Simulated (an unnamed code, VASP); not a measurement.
One calculation of CrCuO2, two programs

```
Cr Cu O
1.0
     1.50637    0.86970    5.70299
    -1.50637    0.86970    5.70299
     0.00000   -1.73941    5.70299
Cr Cu O
1 1 2
Direct
  0.50000 0.50000 0.50000
  0.00000 0.00000 0.00000
  0.10844 0.10844 0.10844
  0.89623 0.89623 0.89623
```

Alike in both runs: task single point; functional PBE; k mesh 10 × 10 × 10; occupations gaussian, width 0.05 eV; non-collinear spin, spin-orbit coupling.

```csv
,VASP,unnamed code
version,VASP 6.6.1,unnamed code
potentials or method,"VASP PAW PBE potentials, release 64 (Cr_pv, Cu, O), cutoff 600 eV","plane waves, PAW"
valence electrons in the cell,35,45
```

|  | VASP | unnamed code | unnamed code less VASP |
| --- | --- | --- | --- |
| pressure (GPa) | 0.5 | 0.0 | -0.54 |
| traceless stress, the component that is largest in VASP (GPa) | 4.29 | 3.58 | -0.713 |
| rms of the force components (eV/Å) | 0.689 | 0.667 | -0.0226 |
| net moment per atom (μB) | 0.75 | 0.75 | 0.000 |

Atom by atom the forces differ by 0.023 eV/Å (rms over components). VASP's potentials hold 35 valence electrons a cell and the unnamed code's 45, so a difference there can come from the potentials and not from the codes. The unnamed code's warnings: stress scf threshold loose.

How long it took:

- unnamed code: 51 s of wall time on 4 threads of an Arm Neoverse V2, started by `dft run input.yaml --threads 4 --pin off --max-ram 7168MiB --backend cpu --events-out ev --progress --plain --runs-dir out`.

Each run was timed once on a shared host, so it is rough. A time includes anything else that the run computed. The unnamed code was a development build.
